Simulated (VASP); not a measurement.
# Ir (Imm2) in VASP: single point with PBEsol

Aim: the single point of Ir with PBEsol.

Program: VASP 6.6.1. These are calculated values, not measurements. Logs are shortened: lines on timing, memory, paths and dates and some standing lists are left out, and cuts for length are marked.

### 1 The cell of the first run

The structure is orthorhombic, space group Imm2 (No. 44). The conventional cell has a = 5.430 Å, b = 7.679 Å, c = 5.430 Å, α = 90.00°, β = 90.00°, γ = 90.00°. Ir (site symmetry mm2) has 12 Ir at 2.55 to 2.88 Å within 3.4 Å. Within 3.4 Å of Ir (site symmetry mm2) lie 12 Ir at 2.55 to 2.88 Å. Within 3.5 Å of Ir (site symmetry 1) lie 12 Ir at 2.63 to 2.80 Å. Within 3.6 Å of Ir (site symmetry mm2) lie 12 Ir at 2.71 to 2.72 Å. Within 4.0 Å of Ir (site symmetry mm2) lie 18 Ir at 2.71 to 3.96 Å.

### 2 Single point, PBEsol (atom 1 (Ir) moved +0.169 Å towards its neighbour atom 2 (Ir) at 2.715 Å)

Input file INCAR:

```
PREC = Accurate ; ENCUT = 520
EDIFF = 1E-7 ; ISMEAR = 0
SIGMA = 0.15 ; LREAL = F
LASPH = T ; NELM = 100
ALGO = Fast ; ISIF = 2
LWAVE = F ; LCHARG = T
GGA = PS ; LELF = T
LVHAR = T ; NBANDS = 46
```

Input file KPOINTS:

```
regular mesh
0
Gamma
  12 12 12
```

Input file POSCAR:

```
Ir
1.0
   -3.8394000000      3.8394000000      0.0000000000
   -3.8394000000      0.0000000000      3.8394000000
    0.0000000000      3.8394000000      3.8394000000
Ir
8
Direct
   -0.0310880931      0.0000000000      0.0000000000
    0.5000000000      0.0000000000      0.0000000000
    0.0000000000      0.5000000000      0.0000000000
    0.0000000000      0.0000000000      0.5000000000
    0.5000000000      0.5000000000      0.0000000000
    0.5000000000      0.0000000000      0.5000000000
    0.0000000000      0.5000000000      0.5000000000
    0.5000000000      0.5000000000      0.5000000000
```

Potentials or basis: VASP PAW PBE potentials, release 64 (Ir).

The run is started by

```
cat potpaw_PBE.64/Ir/POTCAR > POTCAR
mpirun -np 1 vasp_std > vasp.out
```

OUTCAR:

```text
PREC = Accurate
   ENCUT = 520
   EDIFF = 1E-7
   ISMEAR = 0
   LREAL = F
   LASPH = T
   NELM = 100
   ISIF = 2
   GGA = PS

 ion  position               nearest neighbor table
   1  0.969  0.000  0.000-   2 2.55   5 2.63   6 2.63   4 2.63   3 2.63   7 2.72   7 2.72   3 2.80
                             4 2.80   5 2.80   6 2.80   2 2.88
   2  0.500  0.000  0.000-   1 2.55   5 2.71   6 2.71   4 2.71   6 2.71   8 2.71   3 2.71   5 2.71
                             8 2.71   3 2.71   4 2.71   1 2.88
   3  0.000  0.500  0.000-   1 2.63   5 2.71   7 2.71   4 2.71   7 2.71   8 2.71   2 2.71   4 2.71
                             2 2.71   5 2.71   8 2.71   1 2.80
   4  0.000  0.000  0.500-   1 2.63   6 2.71   7 2.71   2 2.71   3 2.71   3 2.71   7 2.71   8 2.71
                             2 2.71   6 2.71   8 2.71   1 2.80
   5  0.500  0.500  0.000-   1 2.63   3 2.71   8 2.71   6 2.71   7 2.71   8 2.71   2 2.71   2 2.71
                             6 2.71   3 2.71   7 2.71   1 2.80
   6  0.500  0.000  0.500-   1 2.63   4 2.71   8 2.71   2 2.71   2 2.71   5 2.71   5 2.71   7 2.71
                             8 2.71   4 2.71   7 2.71   1 2.80
   7  0.000  0.500  0.500-   3 2.71   4 2.71   8 2.71   3 2.71   5 2.71   4 2.71   6 2.71   5 2.71
                             6 2.71   8 2.71   1 2.72   1 2.72
   8  0.500  0.500  0.500-   5 2.71   6 2.71   7 2.71   2 2.71   3 2.71   5 2.71   2 2.71   4 2.71
                             6 2.71   3 2.71   4 2.71   7 2.71

  LATTYP: Found a face centered cubic cell.
 ALAT       =     7.6788000000

  Lattice vectors:

 A1 = (  -3.8394000000,   3.8394000000,   0.0000000000)
 A2 = (  -3.8394000000,   0.0000000000,   3.8394000000)
 A3 = (   0.0000000000,   3.8394000000,   3.8394000000)

Analysis of symmetry for initial positions (statically):
=====================================================================
 Subroutine PRICEL returns:
 Original cell was already a primitive cell.

 Routine SETGRP: Setting up the symmetry group for a
 face centered cubic supercell.

 Subroutine GETGRP returns: Found  4 space group operations
 (whereof  4 operations were pure point group operations)
 out of a pool of 48 trial point group operations.

The static configuration has the point symmetry C_2v.

Analysis of symmetry for dynamics (positions and initial velocities):
=====================================================================
 Subroutine PRICEL returns:
 Original cell was already a primitive cell.

 Routine SETGRP: Setting up the symmetry group for a
 face centered cubic supercell.

 Subroutine GETGRP returns: Found  4 space group operations
 (whereof  4 operations were pure point group operations)
 out of a pool of 48 trial point group operations.

The dynamic configuration has the point symmetry C_2v.

 Subroutine INISYM returns: Found  4 space group operations
 (whereof  4 operations are pure point group operations),
 and found     1 'primitive' translations

----------------------------------------------------------------------------------------

                                     Primitive cell

  volume of cell :     113.1931

  direct lattice vectors                    reciprocal lattice vectors
    -3.839400000  3.839400000  0.000000000    -0.130228682  0.130228682 -0.130228682
    -3.839400000  0.000000000  3.839400000    -0.130228682 -0.130228682  0.130228682
     0.000000000  3.839400000  3.839400000     0.130228682  0.130228682  0.130228682

  length of vectors
     5.429731551  5.429731551  5.429731551     0.225562693  0.225562693  0.225562693

  position of ions in fractional coordinates (direct lattice)
     0.968911907  0.000000000  0.000000000
     0.500000000  0.000000000  0.000000000
     0.000000000  0.500000000  0.000000000
     0.000000000  0.000000000  0.500000000
     0.500000000  0.500000000  0.000000000
     0.500000000  0.000000000  0.500000000
     0.000000000  0.500000000  0.500000000
     0.500000000  0.500000000  0.500000000

  ion indices of the primitive-cell ions
   primitive index   ion index
                 1           1
                 2           2
                 3           3
                 4           4
                 5           5
                 6           6
                 7           7
                 8           8

----------------------------------------------------------------------------------------

 KPOINTS: regular mesh

Automatic generation of k-mesh.
 Grid dimensions read from file:
 generate k-points for:   12   12   12

 Generating k-lattice:

  Cartesian coordinates                     Fractional coordinates (reciprocal lattice)
    -0.010852390  0.010852390 -0.010852390     0.083333333  0.000000000  0.000000000
    -0.010852390 -0.010852390  0.010852390     0.000000000  0.083333333  0.000000000
     0.010852390  0.010852390  0.010852390     0.000000000  0.000000000  0.083333333

  Length of vectors
     0.018796891  0.018796891  0.018796891

  Shift w.r.t. Gamma in fractional coordinates (k-lattice)
     0.000000000  0.000000000  0.000000000

 Subroutine IBZKPT returns following result:
 ===========================================

 Found    280 irreducible k-points:

 Following reciprocal coordinates:
            Coordinates               Weight
  0.000000  0.000000  0.000000      1.000000
  0.083333  0.000000  0.000000      4.000000
  0.000000  0.083333  0.000000      4.000000
  0.166667  0.000000  0.000000      4.000000
  0.000000  0.166667  0.000000      4.000000
  0.250000  0.000000  0.000000      4.000000
[... 16 lines left out ...]
  0.166667 -0.083333 -0.083333      4.000000
  0.333333  0.083333  0.000000      8.000000
 [... further k-points ...]
   k-points           NKPTS =    280   k-points in BZ     NKDIM =    280   number of bands    NBANDS=     46
   number of dos      NEDOS =    301   number of ions     NIONS =      8
   total plane-waves  NPLWV =  64000
   dimension x,y,z NGX =    40 NGY =   40 NGZ =   40
   dimension x,y,z NGXF=    80 NGYF=   80 NGZF=   80
   ions per type =               8
   NGX,Y,Z   is equivalent  to a cutoff of  12.25, 12.25, 12.25 a.u.
   NGXF,Y,Z  is equivalent  to a cutoff of  24.49, 24.49, 24.49 a.u.
 SYSTEM =  unknown system
   PREC   = accura    normal or accurate (medium, high low for compatibility)
   ISTART =      0    job   : 0-new  1-cont  2-samecut
   ICHARG =      2    charge: 1-file 2-atom 10-const
   ISPIN  =      1    spin polarized calculation?
   LNONCOLLINEAR =      F non collinear calculations
   LSORBIT =      F    spin-orbit coupling
   LASPH  =      T    aspherical Exc in radial PAW
   ENCUT  =  520.0 eV  38.22 Ry    6.18 a.u.  10.10 10.10 10.10*2*pi/ulx,y,z
   NELM   =    100;   NELMIN=  2; NELMDL= -5     # of ELM steps
   EDIFF  = 0.1E-06   stopping-criterion for ELM
   LREAL  =      F    real-space projection
   EDIFFG = 0.1E-05   stopping-criterion for IOM
   NSW    =      0    number of steps for IOM
   IBRION =     -1    ionic relax: 0-MD 1-quasi-New 2-CG
   NFREE  =      0    steps in history (QN), initial steepest desc. (CG)
   ISIF   =      2    stress and relaxation
   ISYM   =      2    0-nonsym 1-usesym 2-fastsym
   POTIM  = 0.5000    time-step for ionic-motion
   TEBEG  =    0.0;   TEEND  =   0.0 temperature during run
   PSTRESS=    0.0 pullay stress
   NELECT =      72.0000    total number of electrons
   NUPDOWN=      -1.0000    fix difference up-down
   EMIN   =  10.00;   EMAX   =-10.00  energy-range for DOS
   EFERMI =   0.00;   METHOD = LEGACY
   ISMEAR =     0;   SIGMA  =   0.15  broadening in eV -4-tet -1-fermi 0-gaus
   EFERMI_NEDOS =   21; number of points for ismear=-14 and -15
   IALGO  =     68    algorithm
   IMIX   =      4    mixing-type and parameters
     AMIX     =   0.40;   BMIX     =  1.00
     AMIX_MAG =   1.60;   BMIX_MAG =  1.00
  volume/ion in A,a.u.               =      14.15        95.48
  Fermi-wavevector in a.u.,A,eV,Ry     =   1.407923  2.660589 26.970118  1.982248
  Thomas-Fermi vector in A             =   2.530133
   LORBIT       =      0    0 simple, 1 ext, 2 COOP (PROOUT), +10 PAW based schemes
   GGA     = PS    functional components
   LHFCALC =     F    Hartree Fock is set to
   AEXX    =    0.0000 exact exchange contribution
   IVDW    =     0    specifies the selected vdW correction
   LEPSILON=     F    determine dielectric tensor
   LRPA    =     F    only Hartree local field effects (RPA)
 non-spin polarized calculation
 RMM-DIIS sequential band-by-band and
 Gauss-broadening in eV      SIGMA  =   0.15
  energy-cutoff  :      520.00
  volume of cell :      113.19
 maximum number of plane-waves:      3071
   NGX = 21   NGY = 21   NGZ = 21

 number of electron      72.0000003 magnetization

 Free energy of the ion-electron system (eV)
  ---------------------------------------------------
  ext. energy  EPLUGINS =         0.00000000
  ---------------------------------------------------
  free energy    TOTEN  =       -78.37316251 eV

  energy without entropy =      -78.28739240  energy(sigma->0) =      -78.33027746

 E-fermi :  10.2579     XC(G=0): -14.0970

 val. band max:       10.2566965572   @ k =   0.2500   0.2500   0.0000
 cond. band min:      10.2590940428   @ k =   0.0000  -0.0833   0.0833
 fundamental gap:      0.0023974856
 Fermi energy:        10.2578692528

 k-point     1 :       0.0000    0.0000    0.0000
  band No.  band energies     occupation
      1      -0.9455      2.00000
      2       2.0840      2.00000
      3       2.0919      2.00000
      4       2.1076      2.00000
      5       2.1166      2.00000
      6       2.2844      2.00000
[... 38 lines left out ...]
     45      11.9915      0.00000
     46      12.1091      0.00000

 k-point     2 :       0.0833    0.0000    0.0000
  band No.  band energies     occupation
      1      -0.8679      2.00000
      2       2.0979      2.00000
      3       2.1557      2.00000
      4       2.1703      2.00000
      5       2.1728      2.00000
      6       2.3355      2.00000
[... 38 lines left out ...]
     45      11.6817      0.00000
     46      12.6448      0.00000

 k-point     3 :       0.0000    0.0833    0.0000
  band No.  band energies     occupation
      1      -0.8679      2.00000
      2       2.1001      2.00000
      3       2.1468      2.00000
      4       2.1672      2.00000
      5       2.1787      2.00000
      6       2.3388      2.00000
[... 1018 lines left out ...]
     45      12.4411      0.00000
     46      13.2623      0.00000

 k-point    24 :       0.3333    0.0833    0.0000
  band No.  band energies     occupation
      1       0.0980      2.00000
      2       2.0736      2.00000
      3       2.8046      2.00000
      4       2.8456      2.00000
      5       2.8750      2.00000
      6       2.9355      2.00000
[... 38 lines left out ...]
     45      12.9105      0.00000
     46      14.0972      0.00000

 [... further k-points ...]
[... 5 lines left out ...]
  --------------------------------------------------------------------------------------
  -------------------------------------------------------------------------------------
  Total       -0.0763632     -0.0763632     -0.4741939     -0.8767875      0.0000000      0.0000000
  in kB       -1.0808723     -1.0808723     -6.7119159    -12.4103735      0.0000000      0.0000000
  external PRESSURE =      -2.9578868 kB  Pullay stress =       0.0000000 kB

 VOLUME and BASIS-vectors are now :
 -----------------------------------------------------------------------------
  energy-cutoff  :      520.00
  volume of cell :      113.19
      direct lattice vectors                 reciprocal lattice vectors
    -3.839400000  3.839400000  0.000000000    -0.130228682  0.130228682 -0.130228682
    -3.839400000  0.000000000  3.839400000    -0.130228682 -0.130228682  0.130228682
     0.000000000  3.839400000  3.839400000     0.130228682  0.130228682  0.130228682

 POSITION                                       TOTAL-FORCE (eV/Angst)
 -----------------------------------------------------------------------------------
     -3.72004      3.72004      0.00000        -1.892381      1.892381      0.000000
     -1.91970      1.91970      0.00000         0.876758     -0.876758      0.000000
     -1.91970      0.00000      1.91970         0.383779     -0.073640     -0.377628
      0.00000      1.91970      1.91970         0.073640     -0.383779     -0.377628
     -3.83940      1.91970      1.91970         0.073640     -0.383779      0.377628
     -1.91970      3.83940      1.91970         0.383779     -0.073640      0.377628
     -1.91970      1.91970      3.83940         0.008354     -0.008354      0.000000
     -3.83940      3.83940      3.83940         0.092429     -0.092429      0.000000
 -----------------------------------------------------------------------------------
    total drift:                               -0.000017      0.000017     -0.000000

  FREE ENERGIE OF THE ION-ELECTRON SYSTEM (eV)
  ---------------------------------------------------
  free  energy   TOTEN  =       -78.3731625141 eV

  energy  without entropy=      -78.2873923992  energy(sigma->0) =      -78.33027746
```

Wall time 53 min (1 thread of Oxide Virtual Turin-like, shared host); peak memory 0.94 GiB.

Results:

- Free energy: -78.3732 eV
- Pressure: -0.3 GPa
- Largest force: 2.676 eV/Å
- Band gap on the k mesh: zero (bands 36 and 37 overlap by 2.25 eV)

Forces on the atoms (eV/Å):
```
Ir  -1.892  1.892  0.000
Ir   0.877 -0.877  0.000
Ir   0.384 -0.074 -0.378
Ir   0.074 -0.384 -0.378
Ir   0.074 -0.384  0.378
Ir   0.384 -0.074  0.378
Ir   0.008 -0.008  0.000
Ir   0.092 -0.092  0.000
```

Caveat: the cell differs from its parent crystal (atom 1 (Ir) moved +0.169 Å towards its neighbour atom 2 (Ir) at 2.715 Å); the PAW data sets were made with another functional, which shifts forces and pressure a little; spin-orbit coupling is left out, which moves the levels of the heavy elements.
